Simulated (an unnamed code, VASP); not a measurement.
Ta2N: VASP beside the unnamed code

INCAR

```
SYSTEM = Ta2N
  PREC = Accurate
  ENCUT = 520
  EDIFF = 1E-7
  ISMEAR = 0
  SIGMA = 0.15
  LREAL = .False.
  LASPH = .True.
  NELM = 100
  ALGO = Normal
  ISIF = 2
  LWAVE = .False.
  LCHARG = .False.
  NBANDS = 20
```

KPOINTS

```
regular mesh
0
Gamma
  18 18 10
  0 0 0
```

The input POSCAR:

```
Ta2N
1.0
    2.9270925406      0.0000000000      0.0000000000
   -1.4635462703      2.5349364994      0.0000000000
    0.0000000000      0.0000000000      4.9584947638
Ta N
2 1
Direct
    0.6666666667      0.3333333333      0.7466885012
    0.3333333333      0.6666666667      0.2533114988
    0.0000000000      0.0000000000      0.0000000000
```

Input for the unnamed code:

```yaml
crystal:
  lattice:
    - [2.9270925406, 0.0, 0.0]
    - [-1.4635462703, 2.5349364994, 0.0]
    - [0.0, 0.0, 4.9584947638]
  atoms:
    - { symbol: Ta, position: [0.6666666667, 0.3333333333, 0.7466885012] }
    - { symbol: Ta, position: [0.3333333333, 0.6666666667, 0.2533114988] }
    - { symbol: "N", position: [0.0, 0.0, 0.0] }
basis:
  ecutwfc: 520.0
kpoints:
  mp_grid: { grid: [18, 18, 10] }
hamiltonian:
  xc: lda
  pseudopotentials: { kind: paw, paw: { folder: soft_1 } }
scf:
  occupations: { method: gaussian, width: 0.15 }
output:
  forces: true
  stress: true
  eigenvalues: true
  write_density: true
  write_potential: true
  elf: true
  volumetric_format: npy
```

Alike in both runs: task single point; functional LDA; k mesh 18 × 18 × 10; occupations gaussian, width 0.15 eV; no spin polarisation.

```csv
,VASP,unnamed code
version,VASP 6.6.1,unnamed code
potentials or method,"VASP PAW LDA potentials, release 64 (Ta_pv, N), cutoff 520 eV","scalar-relativistic, plane waves, PAW"
valence electrons in the cell,27,31
```

VASP gave:

| Property | Result |
| --- | --- |
| gap on the k mesh at the Fermi level (eV) | none |
| pressure (GPa) | 22.3 |
| traceless stress, the component that is largest in VASP (GPa) | -13.00 |
| rms of the force components (eV/Å) | 0.568 |

Question: What did the unnamed code give for the same quantities?

Answer: gap on the k mesh at the Fermi level (eV): none; pressure (GPa): 20.3; traceless stress, the component that is largest in VASP (GPa): -12.87; rms of the force components (eV/Å): 0.537.

LDA's correlation is that of Perdew and Zunger in VASP and of Perdew and Wang (1992) in the unnamed code. Atom by atom the forces differ by 0.031 eV/Å (rms over components). A gap of «none» marks a metal or a gap that the smearing closes. VASP's potentials hold 27 valence electrons a cell and the unnamed code's 31, so a difference there can come from the potentials and not from the codes.

Neither program's run includes spin-orbit coupling.

Run times:

- unnamed code: 19 s of wall time on 2 threads of an Arm Neoverse N1, started by `dft run input.yaml --threads 2 --pin off --max-ram 4096MiB --backend cpu --events-out ev --progress --plain --runs-dir out`.

Each run was timed once on a host shared with other jobs, which can slow it. A run may also have computed things that aren't shown. The unnamed code was a development build. These times show the scale of the cost.
